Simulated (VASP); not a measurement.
A run of VASP 6.6.1 is set up as follows.

Contents of INCAR:

```
SYSTEM = SnAs
PREC = Accurate
ENCUT = 500
EDIFF = 1E-7
ISMEAR = 0
SIGMA = 0.1
LREAL = .False.
LASPH = .True.
NELM = 120
ALGO = Normal
ISIF = 3
LWAVE = .False.
LCHARG = .False.
GGA = CA
IBRION = 2
NSW = 100
EDIFFG = -0.002
GGA_COMPAT = .False.
NELMIN = 4
```

The input KPOINTS:

```
regular mesh
0
Gamma
  12 12 12
  0 0 0
```

File POSCAR:

```
SnAs
1.0
    0.0000000000      2.8405000000      2.8405000000
    2.8405000000      0.0000000000      2.8405000000
    2.8405000000      2.8405000000      0.0000000000
Sn As
1 1
Direct
    0.0000000000      0.0000000000      0.0000000000
    0.5000000000      0.5000000000      0.5000000000
```

Potentials or basis: VASP PAW LDA potentials, release 64 (Sn_d, As).

Launch:

```console
$ cat potpaw_LDA.64/Sn_d/POTCAR potpaw_LDA.64/As/POTCAR > POTCAR
$ mpirun -np 1 vasp_std > vasp.out
```

(1) Estimate the space group after relaxing (to 0.1 Å).

(2) What does it give for the relaxed cell?

(3) Estimate the relaxed volume.

## Answers

(1) Fm-3m (No. 225).

(2) a = 4.012 Å, b = 4.012 Å, c = 4.012 Å, α = 60.00°, β = 60.00°, γ = 60.00°.

(3) 22.83 Å³/atom.

Caveat: an odd number of electrons without spin polarisation forces a metal; a magnetic or distorted state may lie lower.

Cost: the LDA cell relaxation behind this (2 atoms in its input) needed 64 s of wall time on one MPI rank of Intel Xeon (Emerald Rapids). The host was shared, so the time is rough.
